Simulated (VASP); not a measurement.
## Al: single point with r2SCAN

Al:

```
Al
1.0
     2.78506    0.00000    0.00000
    -1.39253    2.41193    0.00000
     0.00000    0.00000    4.80810
Al
2
Cartesian
  0.0000 1.6080 1.2020
  1.3925 0.8040 3.6061
```

This isn't the form of Al at room conditions, which is fcc.

```
Program                : VASP 6.6.1
Task                   : single point
Functional             : r2SCAN
Potentials or basis    : VASP PAW PBE potentials, release 64 (Al)
Cutoff                 : 550 eV
k mesh                 : 9 × 9 × 5
Occupations            : methfessel-paxton, width 0.1 eV
Spin                   : no spin polarisation
Dipole correction      : no
Further INCAR settings : ALGO = Normal; EDIFF = 1e-06; NBANDS = 10
```

```json
{
 "Pressure": "-0.3 GPa",
 "Band gap on the k mesh": "zero (bands 3 and 4 overlap by 4.92 eV)"
}
```

Levels at points of the mesh, in eV from the Fermi level:
| k point | band 1 | band 2 | band 3 | band 4 | band 5 | band 6 | band 7 | band 8 |
| --- | --- | --- | --- | --- | --- | --- | --- | --- |
| (0.00, 0.00, 0.00) | -12.05 | -5.45 | -5.32 | 11.93 | 12.45 | 12.45 | 12.47 | 12.47 |

Run time: 34 s on 1 thread of Intel Xeon 8481C (shared host), peak memory 0.16 GiB.

Caveat: the PAW data sets were made with another functional, which shifts forces and pressure a little.
